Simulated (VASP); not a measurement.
# Cd3Ni4P4 (I-43m) in VASP: single point with r2SCAN

Aim: the single point of Cd3Ni4P4 with r2SCAN.

Program: VASP 6.6.1. These are calculated values, not measurements. Logs are shortened: lines on timing, memory, paths and dates and some standing lists are left out, and cuts for length are marked.

**1. The cell of the first run**

Symmetry: I-43m, No. 217, cubic system. The conventional cell has a = 7.177 Å, b = 7.177 Å, c = 7.177 Å, α = 90.00°, β = 90.00°, γ = 90.00°. Within 4.0 Å of Cd (site symmetry -42m) lie 8 P at 2.98 to 3.31 Å and 8 Ni at 2.99 to 3.95 Å and 4 Cd at 3.59 Å. Within 2.8 Å of P (site symmetry 3m) lie 4 Ni at 2.11 to 2.54 Å. Ni (site symmetry 3m) has 4 P at 2.11 to 2.54 Å and 3 Ni at 2.44 Å within 2.8 Å.

**2. Single point, r2SCAN**

Contents of POSCAR:

```
Cd3Ni4P4
1.0
   -3.5885080000      3.5885080000      3.5885080000
    3.5885080000     -3.5885080000      3.5885080000
    3.5885080000      3.5885080000     -3.5885080000
Cd P Ni
3 4 4
Direct
    0.0000000000      0.5000000000      0.5000000000
    0.5000000000      0.0000000000      0.5000000000
    0.5000000000      0.5000000000      0.0000000000
    0.5800000000      0.5800000000      0.5800000000
    0.4200000000      0.0000000000      0.0000000000
    0.0000000000      0.0000000000      0.4200000000
    0.0000000000      0.4200000000      0.0000000000
    0.2400000000      0.2400000000      0.2400000000
    0.7600000000      0.0000000000      0.0000000000
    0.0000000000      0.0000000000      0.7600000000
    0.0000000000      0.7600000000      0.0000000000
```

Contents of INCAR.step1:

```
PREC     = Accurate       # precision mode
ENCUT    = 520            # plane-wave cutoff, eV
ISMEAR   = -1             # smearing method
SIGMA    = 0.1            # smearing width, eV
LREAL    = False          # projectors in reciprocal space
LASPH    = True           # aspherical terms in the spheres
NELM     = 100            # most SCF steps
NBANDS   = 59             # bands
GGA      = PE             # functional
ALGO     = Normal         # electronic algorithm
EDIFF    = 1E-4           # SCF threshold, eV
LWAVE    = True           # write WAVECAR
LCHARG   = False          # write CHGCAR
```

Contents of INCAR.step2:

```
PREC     = Accurate       # precision mode
ENCUT    = 520            # plane-wave cutoff, eV
EDIFF    = 1E-6           # SCF threshold, eV
ISMEAR   = -1             # smearing method
SIGMA    = 0.1            # smearing width, eV
LREAL    = False          # projectors in reciprocal space
LASPH    = True           # aspherical terms in the spheres
NELM     = 100            # most SCF steps
ALGO     = Normal         # electronic algorithm
ISIF     = 2              # what is computed and relaxed
LWAVE    = False          # write WAVECAR
LCHARG   = False          # write CHGCAR
METAGGA  = R2SCAN         # meta-GGA
LMIXTAU  = True         
NBANDS   = 59             # bands
ISTART   = 1
```

Contents of KPOINTS:

```
Automatic mesh
0
Gamma
  7 7 7
```

Potentials or basis: VASP PAW PBE potentials, release 64 (Cd, P, Ni).

Run with:

```sh
cat potpaw_PBE.64/Cd/POTCAR potpaw_PBE.64/P/POTCAR potpaw_PBE.64/Ni/POTCAR > POTCAR
cp INCAR.step1 INCAR
mpirun -np 1 vasp_std > vasp.out
cp INCAR.step2 INCAR
mpirun -np 1 vasp_std > vasp.out
```

OUTCAR:

```text
PREC = Accurate
   ENCUT = 520
   EDIFF = 1E-6
   ISMEAR = -1
   LREAL = False
   LASPH = True
   NELM = 100
   ISIF = 2
   METAGGA = R2SCAN
   ISTART = 1

 ion  position               nearest neighbor table
   1  0.000  0.500  0.500-   4 2.98   5 2.98   7 2.98   6 2.98  11 2.99   8 2.99  10 2.99   9 2.99
                             4 3.31   6 3.31   7 3.31   5 3.31   3 3.59   3 3.59   2 3.59   2 3.59
   2  0.500  0.000  0.500-   4 2.98   7 2.98   5 2.98   6 2.98  10 2.99   8 2.99   9 2.99  11 2.99
                             5 3.31   6 3.31   4 3.31   7 3.31   1 3.59   3 3.59   1 3.59   3 3.59
   3  0.500  0.500  0.000-   4 2.98   6 2.98   5 2.98   7 2.98  11 2.99   8 2.99   9 2.99  10 2.99
                             5 3.31   4 3.31   7 3.31   6 3.31   1 3.59   1 3.59   2 3.59   2 3.59
   4  0.580  0.580  0.580-   8 2.11  10 2.54   9 2.54  11 2.54   2 2.98   3 2.98   1 2.98   3 3.31
                             2 3.31   1 3.31
   5  0.420  0.000  0.000-   9 2.11  11 2.54  10 2.54   8 2.54   2 2.98   3 2.98   1 2.98   2 3.31
                             3 3.31   1 3.31
   6  0.000  0.000  0.420-  10 2.11   8 2.54   9 2.54  11 2.54   1 2.98   2 2.98   3 2.98   1 3.31
                             2 3.31   3 3.31
   7  0.000  0.420  0.000-  11 2.11   9 2.54  10 2.54   8 2.54   1 2.98   3 2.98   2 2.98   1 3.31
                             3 3.31   2 3.31
   8  0.240  0.240  0.240-   4 2.11   9 2.44  10 2.44  11 2.44   6 2.54   7 2.54   5 2.54   2 2.99
                             3 2.99   1 2.99
   9  0.760  0.000  0.000-   5 2.11   8 2.44  10 2.44  11 2.44   7 2.54   4 2.54   6 2.54   1 2.99
                             2 2.99   3 2.99
  10  0.000  0.000  0.760-   6 2.11   8 2.44   9 2.44  11 2.44   4 2.54   7 2.54   5 2.54   3 2.99
                             1 2.99   2 2.99
  11  0.000  0.760  0.000-   7 2.11   8 2.44   9 2.44  10 2.44   5 2.54   4 2.54   6 2.54   2 2.99
                             1 2.99   3 2.99

  LATTYP: Found a body centered cubic cell.
 ALAT       =     7.1770160000

  Lattice vectors:

 A1 = (  -3.5885080000,   3.5885080000,   3.5885080000)
 A2 = (   3.5885080000,  -3.5885080000,   3.5885080000)
 A3 = (   3.5885080000,   3.5885080000,  -3.5885080000)

Analysis of symmetry for initial positions (statically):
=====================================================================
 Subroutine PRICEL returns:
 Original cell was already a primitive cell.

 Routine SETGRP: Setting up the symmetry group for a
 body centered cubic supercell.

 Subroutine GETGRP returns: Found 24 space group operations
 (whereof 24 operations were pure point group operations)
 out of a pool of 48 trial point group operations.

The static configuration has the point symmetry T_d .

Analysis of symmetry for dynamics (positions and initial velocities):
=====================================================================
 Subroutine PRICEL returns:
 Original cell was already a primitive cell.

 Routine SETGRP: Setting up the symmetry group for a
 body centered cubic supercell.

 Subroutine GETGRP returns: Found 24 space group operations
 (whereof 24 operations were pure point group operations)
 out of a pool of 48 trial point group operations.

The dynamic configuration has the point symmetry T_d .

 Subroutine INISYM returns: Found 24 space group operations
 (whereof 24 operations are pure point group operations),
 and found     1 'primitive' translations

----------------------------------------------------------------------------------------

                                     Primitive cell

  volume of cell :     184.8425

  direct lattice vectors                    reciprocal lattice vectors
    -3.588508000  3.588508000  3.588508000     0.000000000  0.139333673  0.139333673
     3.588508000 -3.588508000  3.588508000     0.139333673  0.000000000  0.139333673
     3.588508000  3.588508000 -3.588508000     0.139333673  0.139333673  0.000000000

  length of vectors
     6.215478179  6.215478179  6.215478179     0.197047570  0.197047570  0.197047570

  position of ions in fractional coordinates (direct lattice)
     0.000000000  0.500000000  0.500000000
     0.500000000  0.000000000  0.500000000
     0.500000000  0.500000000  0.000000000
     0.580000000  0.580000000  0.580000000
     0.420000000  0.000000000  0.000000000
     0.000000000  0.000000000  0.420000000
     0.000000000  0.420000000  0.000000000
     0.240000000  0.240000000  0.240000000
     0.760000000  0.000000000  0.000000000
     0.000000000  0.000000000  0.760000000
     0.000000000  0.760000000  0.000000000

  ion indices of the primitive-cell ions
   primitive index   ion index
                 1           1
                 2           2
                 3           3
                 4           4
                 5           5
                 6           6
                 7           7
                 8           8
                 9           9
                10          10
                11          11

----------------------------------------------------------------------------------------

 KPOINTS: Automatic mesh

Automatic generation of k-mesh.
 Grid dimensions read from file:
 generate k-points for:    7    7    7

 Generating k-lattice:

  Cartesian coordinates                     Fractional coordinates (reciprocal lattice)
     0.000000000  0.019904810  0.019904810     0.142857143  0.000000000  0.000000000
     0.019904810  0.000000000  0.019904810     0.000000000  0.142857143  0.000000000
     0.019904810  0.019904810  0.000000000     0.000000000  0.000000000  0.142857143

  Length of vectors
     0.028149653  0.028149653  0.028149653

  Shift w.r.t. Gamma in fractional coordinates (k-lattice)
     0.000000000  0.000000000  0.000000000

 Subroutine IBZKPT returns following result:
 ===========================================

 Found     20 irreducible k-points:

 Following reciprocal coordinates:
            Coordinates               Weight
  0.000000  0.000000  0.000000      1.000000
  0.142857  0.000000  0.000000     12.000000
  0.285714  0.000000  0.000000     12.000000
  0.428571  0.000000  0.000000     12.000000
  0.142857  0.142857  0.000000     24.000000
  0.285714  0.142857  0.000000     48.000000
[... 12 lines left out ...]
 -0.428571 -0.428571  0.285714      8.000000
 -0.428571  0.428571  0.428571      6.000000
   k-points           NKPTS =     20   k-points in BZ     NKDIM =     20   number of bands    NBANDS=     59
   number of dos      NEDOS =    301   number of ions     NIONS =     11
   total plane-waves  NPLWV = 110592
   dimension x,y,z NGX =    48 NGY =   48 NGZ =   48
   dimension x,y,z NGXF=    96 NGYF=   96 NGZF=   96
   ions per type =               3   4   4
   NGX,Y,Z   is equivalent  to a cutoff of  12.84, 12.84, 12.84 a.u.
   NGXF,Y,Z  is equivalent  to a cutoff of  25.68, 25.68, 25.68 a.u.
 SYSTEM =  unknown system
   PREC   = accura    normal or accurate (medium, high low for compatibility)
   ISTART =      1    job   : 0-new  1-cont  2-samecut
   ICHARG =      0    charge: 1-file 2-atom 10-const
   ISPIN  =      1    spin polarized calculation?
   LNONCOLLINEAR =      F non collinear calculations
   LSORBIT =      F    spin-orbit coupling
   LASPH  =      T    aspherical Exc in radial PAW
   ENCUT  =  520.0 eV  38.22 Ry    6.18 a.u.  11.56 11.56 11.56*2*pi/ulx,y,z
   NELM   =    100;   NELMIN=  2; NELMDL=  0     # of ELM steps
   EDIFF  = 0.1E-05   stopping-criterion for ELM
   LREAL  =      F    real-space projection
   EDIFFG = 0.1E-04   stopping-criterion for IOM
   NSW    =      0    number of steps for IOM
   IBRION =     -1    ionic relax: 0-MD 1-quasi-New 2-CG
   NFREE  =      0    steps in history (QN), initial steepest desc. (CG)
   ISIF   =      2    stress and relaxation
   ISYM   =      2    0-nonsym 1-usesym 2-fastsym
   POTIM  = 0.5000    time-step for ionic-motion
   TEBEG  =    0.0;   TEEND  =   0.0 temperature during run
   PSTRESS=    0.0 pullay stress
   NELECT =      96.0000    total number of electrons
   NUPDOWN=      -1.0000    fix difference up-down
   EMIN   =  10.00;   EMAX   =-10.00  energy-range for DOS
   EFERMI =   0.00;   METHOD = LEGACY
   ISMEAR =    -1;   SIGMA  =   0.10  broadening in eV -4-tet -1-fermi 0-gaus
   EFERMI_NEDOS =   21; number of points for ismear=-14 and -15
   IALGO  =     38    algorithm
   IMIX   =      4    mixing-type and parameters
     AMIX     =   0.40;   BMIX     =  1.00
     AMIX_MAG =   1.60;   BMIX_MAG =  1.00
  volume/ion in A,a.u.               =      16.80       113.40
  Fermi-wavevector in a.u.,A,eV,Ry     =   1.315926  2.486739 23.560666  1.731660
  Thomas-Fermi vector in A             =   2.446074
   LORBIT       =      0    0 simple, 1 ext, 2 COOP (PROOUT), +10 PAW based schemes
   METAGGA = R2SCAN    functional components
   LHFCALC =     F    Hartree Fock is set to
   AEXX    =    0.0000 exact exchange contribution
   IVDW    =     0    specifies the selected vdW correction
   LEPSILON=     F    determine dielectric tensor
   LRPA    =     F    only Hartree local field effects (RPA)
 non-spin polarized calculation
  energy-cutoff  :      520.00
  volume of cell :      184.84
 maximum number of plane-waves:      5017
 NGX is ok and might be reduce to    48

 number of electron      96.0000027 magnetization

 Free energy of the ion-electron system (eV)
  ---------------------------------------------------
  ext. energy  EPLUGINS =         0.00000000
  ---------------------------------------------------
  free energy    TOTEN  =      -143.72623155 eV

  energy without entropy =     -143.47035896  energy(sigma->0) =     -143.59829525

 E-fermi :   5.8100     XC(G=0): -11.8088

 val. band max:        5.7853999177   @ k =  -0.2857   0.2857   0.1429
 cond. band min:       5.8347827237   @ k =   0.2857   0.1429   0.0000
 fundamental gap:      0.0493828060
 Fermi energy:         5.8100210044

 k-point     1 :       0.0000    0.0000    0.0000
  band No.  band energies     occupation
      1      -7.1344      2.00000
      2      -5.4074      2.00000
      3      -5.4074      2.00000
      4      -5.4074      2.00000
      5      -3.5651      2.00000
      6      -3.5651      2.00000
[... 51 lines left out ...]
     58      11.7565      0.00000
     59      11.7565      0.00000

 k-point     2 :       0.1429    0.0000    0.0000
  band No.  band energies     occupation
      1      -7.0436      2.00000
      2      -5.4537      2.00000
      3      -5.4223      2.00000
      4      -5.3863      2.00000
      5      -3.5592      2.00000
      6      -3.5501      2.00000
[... 1105 lines left out ...]
     58       9.3391      0.00000
     59      10.2758      0.00000

 k-point    20 :      -0.4286    0.4286    0.4286
  band No.  band energies     occupation
      1      -5.9190      2.00000
      2      -5.7889      2.00000
      3      -5.7889      2.00000
      4      -5.0566      2.00000
      5      -3.6276      2.00000
      6      -3.6037      2.00000
[... 51 lines left out ...]
     58       9.4824      0.00000
     59       9.8187      0.00000

------------------------ aborting loop because EDIFF is reached ----------------------------------------

  FORCE on cell =-STRESS in cart. coord.  units (eV):
  Direction    XX          YY          ZZ          XY          YZ          ZX
  --------------------------------------------------------------------------------------
  -------------------------------------------------------------------------------------
  Total       -7.6908730     -7.6908730     -7.6908730     -0.0000000      0.0000000      0.0000000
  in kB      -66.6629421    -66.6629421    -66.6629421     -0.0000000      0.0000000      0.0000000
  external PRESSURE =     -66.6629421 kB  Pullay stress =       0.0000000 kB

 VOLUME and BASIS-vectors are now :
 -----------------------------------------------------------------------------
  energy-cutoff  :      520.00
  volume of cell :      184.84
      direct lattice vectors                 reciprocal lattice vectors
    -3.588508000  3.588508000  3.588508000     0.000000000  0.139333673  0.139333673
     3.588508000 -3.588508000  3.588508000     0.139333673  0.000000000  0.139333673
     3.588508000  3.588508000 -3.588508000     0.139333673  0.139333673  0.000000000

 POSITION                                       TOTAL-FORCE (eV/Angst)
 -----------------------------------------------------------------------------------
      3.58851      0.00000      0.00000        -0.000000      0.000000      0.000000
      0.00000      3.58851      0.00000        -0.000000      0.000000      0.000000
      0.00000      0.00000      3.58851        -0.000000      0.000000      0.000000
      2.08133      2.08133      2.08133         1.292665      1.292665      1.292665
     -1.50717      1.50717      1.50717         1.292665     -1.292665     -1.292665
      1.50717      1.50717     -1.50717        -1.292665     -1.292665      1.292665
      1.50717     -1.50717      1.50717        -1.292665      1.292665     -1.292665
      0.86124      0.86124      0.86124         0.532392      0.532392      0.532392
     -2.72727      2.72727      2.72727         0.532392     -0.532392     -0.532392
      2.72727      2.72727     -2.72727        -0.532392     -0.532392      0.532392
      2.72727     -2.72727      2.72727        -0.532392      0.532392     -0.532392
 -----------------------------------------------------------------------------------
    total drift:                               -0.000104     -0.000104     -0.000104

  FREE ENERGIE OF THE ION-ELECTRON SYSTEM (eV)
  ---------------------------------------------------
  free  energy   TOTEN  =      -143.7262315466 eV

  energy  without entropy=     -143.4703589617  energy(sigma->0) =     -143.59829525
```

It took 13 min on 1 thread of AMD EPYC 9R14 (Zen 4), shared host; peak memory 0.44 GiB.

What came out:

| Quantity | Value |
| --- | --- |
| Free energy | -143.7262 eV |
| Pressure | -6.7 GPa |
| Largest force | 2.239 eV/Å |
| Band gap on the k mesh | zero (bands 48 and 49 overlap by 1.00 eV) |

Forces on the atoms (eV/Å):
```
Cd   0.000  0.000  0.000
Cd   0.000  0.000  0.000
Cd   0.000  0.000  0.000
P    1.293  1.293  1.293
P    1.293 -1.293 -1.293
P   -1.293 -1.293  1.293
P   -1.293  1.293 -1.293
Ni   0.532  0.532  0.532
Ni   0.532 -0.532 -0.532
Ni  -0.532 -0.532  0.532
Ni  -0.532  0.532 -0.532
```

Caveat: the cell stands under tension; the PAW data sets were made with another functional, which shifts forces and pressure a little. Spin polarisation is off, so any magnetic state and its effect on volume and gap are missing.

The gap in the log of VASP goes by the Fermi energy; the results here count the filled bands.